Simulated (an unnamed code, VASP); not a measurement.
**MgB2: VASP beside the unnamed code**

```xyz
3
Lattice="3.0754 0.0000 0.0000 -1.5377 2.6634 0.0000 0.0000 0.0000 3.5269" Properties=species:S:1:pos:R:3 pbc="T T T"
Mg    0.0000    0.0000    0.0000
B     0.0000    1.7756    1.7634
B     1.5377    0.8878    1.7634
```

Alike in both runs: functional PBE; k mesh 15 × 15 × 12; occupations fermi-dirac, width 0.15 eV; no spin polarisation.

The unnamed code relaxed the structure, and its values are those at the end. VASP's run is a single point on that final structure, the one shown.

```csv
,VASP,unnamed code
version,VASP 6.6.1,unnamed code
potentials or method,"VASP PAW PBE potentials, release 64 (Mg, B)","scalar-relativistic, plane waves"
plane-wave cutoff (eV),520,1143
valence electrons in the cell,8,16
```

|  | VASP | unnamed code | unnamed code less VASP |
| --- | --- | --- | --- |
| gap on the k mesh at the Fermi level (eV) | none | none | - |
| pressure (GPa) | -0.3 | 0.0 | +0.29 |

A gap of «none» marks a metal or a gap that the smearing closes. VASP's potentials hold 8 valence electrons a cell and the unnamed code's 16, so a difference there can come from the potentials and not from the codes.

Time and hardware:

|  | VASP | unnamed code |
| --- | --- | --- |
| wall time | not given | 56 s |
| run on | 1 core | 1 thread |
| processor | Intel Xeon 6975P-C (Granite Rapids) | Intel Xeon at 2.7 GHz |
| launch command | `mpirun -np 1 vasp_std > vasp.out` | `dft run input.yaml --threads 1 --pin off --max-ram 3072MiB --backend cpu --events-out ev --progress --plain --runs-dir out` |

Each run was timed once on a host shared with other jobs, which can slow it. The unnamed code's time covers its whole relaxation, of 5 steps. The unnamed code was a development build.
